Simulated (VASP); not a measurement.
Input of a VASP 6.6.1 run:

Contents of INCAR:

```
SYSTEM = TiB
  PREC = Accurate
  ENCUT = 500
  EDIFF = 1E-6
  ISMEAR = 0
  SIGMA = 0.15
  LREAL = .FALSE.
  LASPH = .TRUE.
  NELM = 120
  ALGO = Normal
  ISIF = 2
  LWAVE = .FALSE.
  LCHARG = .FALSE.
  GGA = PS
  NBANDS = 14
  GGA_COMPAT = .FALSE.
```

Contents of KPOINTS:

```
regular mesh
0
G
  20 20 20
  0 0 0
```

Contents of POSCAR:

```
TiB
1.0
    0.0000000000      2.1010000000      2.1010000000
    2.1010000000      0.0000000000      2.1010000000
    2.1010000000      2.1010000000      0.0000000000
Ti B
1 1
Direct
    0.7500000000      0.7500000000      0.7500000000
   -0.0126208969      0.0000000000      0.0000000000
```

Potentials or basis: VASP PAW PBE potentials, release 64 (Ti_sv, B).

The run is started by

```bash
$ cat potpaw_PBE.64/Ti_sv/POTCAR potpaw_PBE.64/B/POTCAR > POTCAR
$ mpirun -np 1 vasp_std > vasp.out
```

(1) What does it give for the band gap on the k mesh?

(2) What does it give for the pressure?

(3) What does it give for the largest force?

Results:

(1) zero (an odd number of electrons rules out a gap without spin polarisation).

(2) 112.3 GPa.

(3) 0.813 eV/Å.

Caveat: the cell differs from its parent crystal (all B atoms moved +0.037 Å, as atom 2 towards its neighbour atom 2 (B) at 2.971 Å); the cell stands under pressure; the PAW data sets were made with another functional, which shifts forces and pressure a little; an odd number of electrons without spin polarisation forces a metal; a magnetic or distorted state may lie lower.

Run time: the PBEsol single point behind this (2 atoms in its input) took 10 min of wall time on one MPI rank of virtual AMD Turin. The host was shared, so the time is rough.
